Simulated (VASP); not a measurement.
**HfO2: single point with PBE**

Crystal: HfO2.

```xyz
6
Lattice="4.8806 0.0000 0.0000 0.0000 4.8806 0.0000 0.0000 0.0000 3.2379" Properties=species:S:1:pos:R:3 pbc="T T T"
Hf    0.0000    0.0000    0.0000
Hf    2.4403    2.4403    1.6190
O     0.9507    3.9299    1.6190
O     1.4896    1.4896    0.0000
O     3.3910    3.3910    0.0000
O     3.9299    0.9507    1.6190
```

```
Program                : VASP 6.6.1
Task                   : single point
Functional             : PBE
Potentials or basis    : VASP PAW PBE potentials, release 64 (Hf_pv, O)
Cutoff                 : 520 eV
k mesh                 : 4 × 4 × 6
Occupations            : gaussian, width 0.02 eV
Spin                   : no spin polarisation
Dipole correction      : no
Further INCAR settings : ALGO = Normal; EDIFF = 1e-06; NBANDS = 31
```

The pressure is -2.8 GPa, the largest force is 0.048 eV/Å and the band gap on the k mesh is 3.84 eV.

Forces on the atoms (eV/Å):
```
Hf   0.000  0.000  0.000
Hf   0.000  0.000  0.000
O   -0.034  0.034  0.000
O    0.034  0.034  0.000
O   -0.034 -0.034  0.000
O    0.034 -0.034  0.000
```

Stress tensor (GPa, compression positive):
```
-2.51  0.00  0.00
 0.00 -2.51  0.00
 0.00  0.00 -3.26
```

Levels at points of the mesh, in eV from the valence-band top:
```csv
k point,band 19,band 20,band 21,band 22,band 23,band 24,band 25,band 26
"(0.00, 0.00, 0.00)",-0.75,-0.50,-0.50,0.00,3.84,4.04,5.07,5.42
"(0.50, 0.00, 0.00)",-1.43,-1.43,-0.64,-0.64,4.48,4.48,6.00,6.00
"(0.50, 0.50, 0.00)",-1.14,-1.14,-0.86,-0.86,4.08,4.08,5.48,5.48
"(0.00, 0.00, 0.50)",-1.99,-1.99,-0.97,-0.97,5.41,5.41,5.88,5.88
"(0.50, 0.00, 0.50)",-1.74,-1.74,-0.90,-0.90,4.08,4.08,6.14,6.14
"(0.50, 0.50, 0.50)",-1.04,-1.04,-0.52,-0.52,4.98,4.98,5.66,5.66
```

Run time: 22 s on 1 thread of Intel(R) Xeon(R) 6975P-C (Granite Rapids), on a shared host, peak memory 0.2 GiB.

Caveat: spin-orbit coupling is left out, which moves the levels of the heavy elements. A k mesh can miss the band edges.
